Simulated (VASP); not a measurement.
# H7C2Cl in VASP: further runs, part 2 of 3

VASP 6.6.1. The steps go on from the part before.

### Step 3. Relaxation of the atoms, PBE+D3(BJ)

INCAR reads:

```
SYSTEM = H7C2Cl
ALGO = Normal
EDIFF = 1E-7
EDIFFG = -0.3
ENCUT = 520
GGA = PE
GGA_COMPAT = .FALSE.
IBRION = 2
ISIF = 2
ISMEAR = -1
IVDW = 12
LASPH = .TRUE.
LCHARG = .FALSE.
LREAL = .FALSE.
LWAVE = .FALSE.
NELM = 120
NELMIN = 4
NSW = 35
PREC = Accurate
SIGMA = 0.05
```

KPOINTS reads:

```
k-points
0
G
  1 1 1
  0 0 0
```

POSCAR reads:

```
H7C2Cl
1.0
    8.4553600000      0.0000000000      0.0000000000
    0.0000000000      8.4553600000      0.0000000000
    0.0000000000      0.0000000000      8.4553600000
C Cl H
6 3 21
Direct
    0.7904844000      0.0358069000      0.2909654000
    0.5063960000      0.0733059000      0.6269121000
    0.6020002000      0.6570974000      0.0369766000
    0.9868677000      0.4987567000      0.4189832000
    0.2456399000      0.9247388000      0.8945142000
    0.9251167000      0.3236236000      0.8934549000
    0.9814003000      0.0413933000      0.2031867000
    0.6149803000      0.0984933000      0.8051262000
    0.4711033000      0.6935958000      0.1973483000
    0.7145541000     -0.0409021000      0.2208815000
    0.8009444000     -0.0100877000      0.4107389000
    0.7422357000      0.1550827000      0.2935612000
    0.4852293000      0.1888086000      0.5742574000
    0.5749102000      0.0000387000      0.5462949000
    0.3943703000      0.0160675000      0.6540308000
    0.6383920000      0.7696781000     -0.0136459000
    0.7047856000      0.5931922000      0.0807110000
    0.5407918000      0.5866816000     -0.0516606000
    0.9774494000      0.6230358000      0.4517572000
    0.9397108000      0.4255789000      0.5140062000
    1.1106314000      0.4688342000      0.3990996000
    0.9196793000      0.4775778000      0.3110696000
    0.3563985000      0.9165050000      0.8291469000
    0.2706059000      0.9301136000      1.0208311000
    0.1731493000      0.8211839000      0.8694213000
    0.1824058000      1.0311526000      0.8586576000
    0.8850502000      0.2036366000      0.9180707000
    1.0511367000      0.3328773000      0.9187827000
    0.8601872000      0.4066557000      0.9676032000
    0.9040929000      0.3513248000      0.7693631000
```

Potentials or basis: VASP PAW PBE potentials, release 64 (C, Cl, H).

On the command line:

```sh
> cat potpaw_PBE.64/C/POTCAR potpaw_PBE.64/Cl/POTCAR potpaw_PBE.64/H/POTCAR > POTCAR
> mpirun -np 1 vasp_gam > vasp.out
```

OUTCAR:

```text
SYSTEM = H7C2Cl
   EDIFF = 1E-7
   EDIFFG = -0.3
   ENCUT = 520
   GGA = PE
   IBRION = 2
   ISIF = 2
   ISMEAR = -1
   IVDW = 12
   LASPH = .TRUE.
   LREAL = .FALSE.
   NELM = 120
   NELMIN = 4
   NSW = 35
   PREC = Accurate
 IVDW          = 12

 ion  position               nearest neighbor table
   1  0.790  0.036  0.291-  12 1.09  11 1.09  10 1.09   7 1.78
   2  0.506  0.073  0.627-  14 1.09  15 1.09  13 1.09   8 1.78
   3  0.602  0.657  0.037-  18 1.09  17 1.09  16 1.09   9 1.78
   4  0.987  0.499  0.419-  19 1.09  20 1.09  21 1.09  22 1.09
   5  0.246  0.925  0.895-  26 1.09  23 1.09  24 1.09  25 1.09
   6  0.925  0.324  0.893-  30 1.09  29 1.09  27 1.09  28 1.09
   7  0.981  0.041  0.203-   1 1.78
   8  0.615  0.098  0.805-   2 1.78
   9  0.471  0.694  0.197-   3 1.78
  10  0.715  0.959  0.221-   1 1.09
  11  0.801  0.990  0.411-   1 1.09
  12  0.742  0.155  0.294-   1 1.09
[... 16 lines left out ...]
  29  0.860  0.407  0.968-   6 1.09
  30  0.904  0.351  0.769-   6 1.09

  LATTYP: Found a simple cubic cell.
 ALAT       =     8.4553600000

  Lattice vectors:

 A1 = (   8.4553600000,   0.0000000000,   0.0000000000)
 A2 = (   0.0000000000,   8.4553600000,   0.0000000000)
 A3 = (   0.0000000000,   0.0000000000,   8.4553600000)

Analysis of symmetry for initial positions (statically):
=====================================================================
 Subroutine PRICEL returns:
 Original cell was already a primitive cell.

 Routine SETGRP: Setting up the symmetry group for a
 simple cubic supercell.

 Subroutine GETGRP returns: Found  1 space group operations
 (whereof  1 operations were pure point group operations)
 out of a pool of 48 trial point group operations.

The static configuration has the point symmetry C_1 .

Analysis of symmetry for dynamics (positions and initial velocities):
=====================================================================
 Subroutine PRICEL returns:
 Original cell was already a primitive cell.

 Routine SETGRP: Setting up the symmetry group for a
 simple cubic supercell.

 Subroutine GETGRP returns: Found  1 space group operations
 (whereof  1 operations were pure point group operations)
 out of a pool of 48 trial point group operations.

The dynamic configuration has the point symmetry C_1 .

 Subroutine INISYM returns: Found  1 space group operations
 (whereof  1 operations are pure point group operations),
 and found     1 'primitive' translations

----------------------------------------------------------------------------------------

                                     Primitive cell

  volume of cell :     604.5000

  direct lattice vectors                    reciprocal lattice vectors
     8.455360000  0.000000000  0.000000000     0.118268175  0.000000000  0.000000000
     0.000000000  8.455360000  0.000000000     0.000000000  0.118268175  0.000000000
     0.000000000  0.000000000  8.455360000     0.000000000  0.000000000  0.118268175

  length of vectors
     8.455360000  8.455360000  8.455360000     0.118268175  0.118268175  0.118268175

  position of ions in fractional coordinates (direct lattice)
     0.790484400  0.035806900  0.290965400
     0.506396000  0.073305900  0.626912100
     0.602000200  0.657097400  0.036976600
     0.986867700  0.498756700  0.418983200
     0.245639900  0.924738800  0.894514200
     0.925116700  0.323623600  0.893454900
[... 22 lines left out ...]
     0.860187200  0.406655700  0.967603200
     0.904092900  0.351324800  0.769363100

  ion indices of the primitive-cell ions
   primitive index   ion index
                 1           1
                 2           2
                 3           3
                 4           4
                 5           5
                 6           6
[... 22 lines left out ...]
                29          29
                30          30

----------------------------------------------------------------------------------------

 KPOINTS: k-points

Automatic generation of k-mesh.
 Grid dimensions read from file:
 generate k-points for:    1    1    1

 Generating k-lattice:

  Cartesian coordinates                     Fractional coordinates (reciprocal lattice)
     0.118268175  0.000000000  0.000000000     1.000000000  0.000000000  0.000000000
     0.000000000  0.118268175  0.000000000     0.000000000  1.000000000  0.000000000
     0.000000000  0.000000000  0.118268175     0.000000000  0.000000000  1.000000000

  Length of vectors
     0.118268175  0.118268175  0.118268175

  Shift w.r.t. Gamma in fractional coordinates (k-lattice)
     0.000000000  0.000000000  0.000000000

 Subroutine IBZKPT returns following result:
 ===========================================

 Found      1 irreducible k-points:

 Following reciprocal coordinates:
            Coordinates               Weight
  0.000000  0.000000  0.000000      1.000000
   k-points           NKPTS =      1   k-points in BZ     NKDIM =      1   number of bands    NBANDS=     49
   number of dos      NEDOS =    301   number of ions     NIONS =     30
   total plane-waves  NPLWV = 262144
   dimension x,y,z NGX =    64 NGY =   64 NGZ =   64
   dimension x,y,z NGXF=   128 NGYF=  128 NGZF=  128
   ions per type =               6   3  21
   NGX,Y,Z   is equivalent  to a cutoff of  12.58, 12.58, 12.58 a.u.
   NGXF,Y,Z  is equivalent  to a cutoff of  25.17, 25.17, 25.17 a.u.
 SYSTEM =  H7C2Cl
   PREC   = accura    normal or accurate (medium, high low for compatibility)
   ISTART =      0    job   : 0-new  1-cont  2-samecut
   ICHARG =      2    charge: 1-file 2-atom 10-const
   ISPIN  =      1    spin polarized calculation?
   LNONCOLLINEAR =      F non collinear calculations
   LSORBIT =      F    spin-orbit coupling
   LASPH  =      T    aspherical Exc in radial PAW
   ENCUT  =  520.0 eV  38.22 Ry    6.18 a.u.  15.72 15.72 15.72*2*pi/ulx,y,z
   NELM   =    120;   NELMIN=  4; NELMDL= -5     # of ELM steps
   EDIFF  = 0.1E-06   stopping-criterion for ELM
   LREAL  =      F    real-space projection
   EDIFFG = -.3E+00   stopping-criterion for IOM
   NSW    =     35    number of steps for IOM
   IBRION =      2    ionic relax: 0-MD 1-quasi-New 2-CG
   NFREE  =      1    steps in history (QN), initial steepest desc. (CG)
   ISIF   =      2    stress and relaxation
   ISYM   =      2    0-nonsym 1-usesym 2-fastsym
   POTIM  = 0.5000    time-step for ionic-motion
   TEBEG  =    0.0;   TEEND  =   0.0 temperature during run
   PSTRESS=    0.0 pullay stress
   NELECT =      66.0000    total number of electrons
   NUPDOWN=      -1.0000    fix difference up-down
   EMIN   =  10.00;   EMAX   =-10.00  energy-range for DOS
   EFERMI =   0.00;   METHOD = LEGACY
   ISMEAR =    -1;   SIGMA  =   0.05  broadening in eV -4-tet -1-fermi 0-gaus
   EFERMI_NEDOS =   21; number of points for ismear=-14 and -15
   IALGO  =     38    algorithm
   IMIX   =      4    mixing-type and parameters
     AMIX     =   0.40;   BMIX     =  1.00
     AMIX_MAG =   1.60;   BMIX_MAG =  1.00
  volume/ion in A,a.u.               =      20.15       135.98
  Fermi-wavevector in a.u.,A,eV,Ry     =   0.782451  1.478619  8.329898  0.612230
  Thomas-Fermi vector in A             =   1.886178
   LORBIT       =      0    0 simple, 1 ext, 2 COOP (PROOUT), +10 PAW based schemes
   GGA     = PE    functional components
   LHFCALC =     F    Hartree Fock is set to
   AEXX    =    0.0000 exact exchange contribution
   IVDW    =    12    specifies the selected vdW correction
   LEPSILON=     F    determine dielectric tensor
   LRPA    =     F    only Hartree local field effects (RPA)
 conjugate gradient relaxation of ions
 non-spin polarized calculation
  energy-cutoff  :      520.00
  volume of cell :      604.50
 maximum number of plane-waves:      8140
 NGX is ok and might be reduce to    64

 number of electron      66.0000002 magnetization

 Free energy of the ion-electron system (eV)
  ---------------------------------------------------
  ext. energy  EPLUGINS =         0.00000000
  ---------------------------------------------------
  free energy    TOTEN  =      -139.27928540 eV

  energy without entropy =     -139.27928540  energy(sigma->0) =     -139.27928540

 E-fermi :  -3.6015     XC(G=0):  -4.8331

 val. band max:       -4.8816385306   @ k =   0.0000   0.0000   0.0000
 cond. band min:       0.5728291748   @ k =   0.0000   0.0000   0.0000
 fundamental gap:      5.4544677054
 Fermi energy:        -3.6015147848

 k-point     1 :       0.0000    0.0000    0.0000
  band No.  band energies     occupation
      1     -19.3926      2.00000
      2     -19.3016      2.00000
      3     -19.2055      2.00000
      4     -14.9366      2.00000
      5     -14.9115      2.00000
      6     -14.8463      2.00000
[... 37 lines left out ...]
     44       3.4686      0.00000
     45       3.4830      0.00000
 [bands above 45 left out]

------------------------ aborting loop because EDIFF is reached ----------------------------------------

 Edisp (eV)   -0.81630

 E8    (eV) :    -0.1978

  FORCE on cell =-STRESS in cart. coord.  units (eV):
  Direction    XX          YY          ZZ          XY          YZ          ZX
  --------------------------------------------------------------------------------------
  -------------------------------------------------------------------------------------
  Total       2.02286     1.46355     1.85238     0.44305    -0.49564    -0.35627
  in kB       5.36141     3.87903     4.90957     1.17428    -1.31366    -0.94425
  external pressure =        4.72 kB  Pullay stress =        0.00 kB

 VOLUME and BASIS-vectors are now :
 -----------------------------------------------------------------------------
  energy-cutoff  :      520.00
  volume of cell :      604.50
      direct lattice vectors                 reciprocal lattice vectors
     8.455360000  0.000000000  0.000000000     0.118268175  0.000000000  0.000000000
     0.000000000  8.455360000  0.000000000     0.000000000  0.118268175  0.000000000
     0.000000000  0.000000000  8.455360000     0.000000000  0.000000000  0.118268175

 POSITION                                       TOTAL-FORCE (eV/Angst)
 -----------------------------------------------------------------------------------
      6.68383      0.30276      2.46022         0.020315      0.011599     -0.045437
      4.28176      0.61983      5.30077         0.032097      0.048908     -0.158191
      5.09013      5.55600      0.31265         0.043677      0.013444     -0.035715
      8.34432      4.21717      3.54265        -0.013168      0.014985      0.018028
      2.07697      7.81900      7.56344        -0.075050     -0.073187      0.042545
      7.82219      2.73635      7.55448         0.091849     -0.013643     -0.051935
[... 22 lines left out ...]
      7.27319      3.43842      8.18143        -0.088204      0.124293      0.121193
      7.64443      2.97058      6.50524        -0.062306      0.040086     -0.162048
 -----------------------------------------------------------------------------------
    total drift:                                0.000232     -0.000152      0.000235

  FREE ENERGIE OF THE ION-ELECTRON SYSTEM (eV)
  ---------------------------------------------------
  free  energy   TOTEN  =      -140.0955899241 eV

  energy  without entropy=     -140.0955899240  energy(sigma->0) =     -140.09558992

 reached required accuracy - stopping structural energy minimisation
```

It took 71 s on 1 thread of Intel Xeon 8481C, shared host; peak memory 0.54 GiB.

What came out:

| Property | Result |
| --- | --- |
| Free energy | -140.0956 eV |
| Pressure after relaxing | 0.5 GPa |
| Largest force after relaxing | 0.251 eV/Å |
| Dispersion energy per atom | -0.027 eV |

Forces in eV/Å, atoms in the order of the input:
```
C    0.020  0.012 -0.045
C    0.032  0.049 -0.158
C    0.044  0.013 -0.036
C   -0.013  0.015  0.018
C   -0.075 -0.073  0.043
C    0.092 -0.014 -0.052
Cl   0.109 -0.068  0.032
Cl  -0.029 -0.033 -0.017
Cl  -0.075  0.005  0.179
H   -0.124 -0.129 -0.097
H    0.076 -0.083  0.188
H   -0.053  0.220  0.000
H   -0.002  0.216 -0.058
H    0.109 -0.123 -0.093
H   -0.099  0.012 -0.078
H    0.033  0.214 -0.087
H    0.145 -0.095  0.109
H   -0.127 -0.121 -0.116
H   -0.016  0.205  0.052
H   -0.069 -0.115  0.137
H    0.182 -0.052 -0.059
H   -0.084 -0.041 -0.195
H    0.045 -0.153  0.194
H    0.049 -0.022  0.144
H   -0.154 -0.165 -0.006
H   -0.121  0.183 -0.069
H    0.053 -0.056  0.030
H    0.206  0.036  0.084
H   -0.088  0.124  0.121
H   -0.062  0.040 -0.162
```

Final structure:
```xyz
30
Lattice="8.4554 0.0000 0.0000 0.0000 8.4554 0.0000 0.0000 0.0000 8.4554" Properties=species:S:1:pos:R:3 pbc="T T T"
C     6.6838    0.3028    2.4602
C     4.2818    0.6198    5.3008
C     5.0901    5.5560    0.3126
C     8.3443    4.2172    3.5427
C     2.0770    7.8190    7.5634
C     7.8222    2.7364    7.5545
Cl    8.2981    0.3500    1.7180
Cl    5.1999    0.8328    6.8076
Cl    3.9833    5.8646    1.6687
H     6.0418    8.1095    1.8676
H     6.7723    8.3701    3.4729
H     6.2759    1.3113    2.4822
H     4.1028    1.5964    4.8556
H     4.8611    0.0003    4.6191
H     3.3345    0.1359    5.5301
H     5.3978    6.5079    8.3400
H     5.9592    5.0157    0.6824
H     4.5726    4.9606    8.0186
H     8.2647    5.2680    3.8198
H     7.9456    3.5984    4.3461
H     0.9354    3.9642    3.3745
H     7.7762    4.0381    2.6302
H     3.0135    7.7494    7.0107
H     2.2881    7.8644    0.1761
H     1.4640    6.9434    7.3513
H     1.5423    0.2634    7.2603
H     7.4834    1.7218    7.7626
H     0.4324    2.8146    7.7686
H     7.2732    3.4384    8.1814
H     7.6444    2.9706    6.5052
```

Levels at points of the mesh, in eV from the Fermi level:
```csv
k point,band 31,band 32,band 33,band 34,band 35,band 36
"(0.00, 0.00, 0.00)",-1.38,-1.30,-1.28,4.17,4.83,5.23
```

Caveat: the k points lie up to 0.74 Å⁻¹ apart; the relaxation stopped at its first step, so nothing moved; the relaxation stopped at a loose force limit of 0.3 eV/Å, so its end isn't a converged minimum.

[end of part 2 of 3]
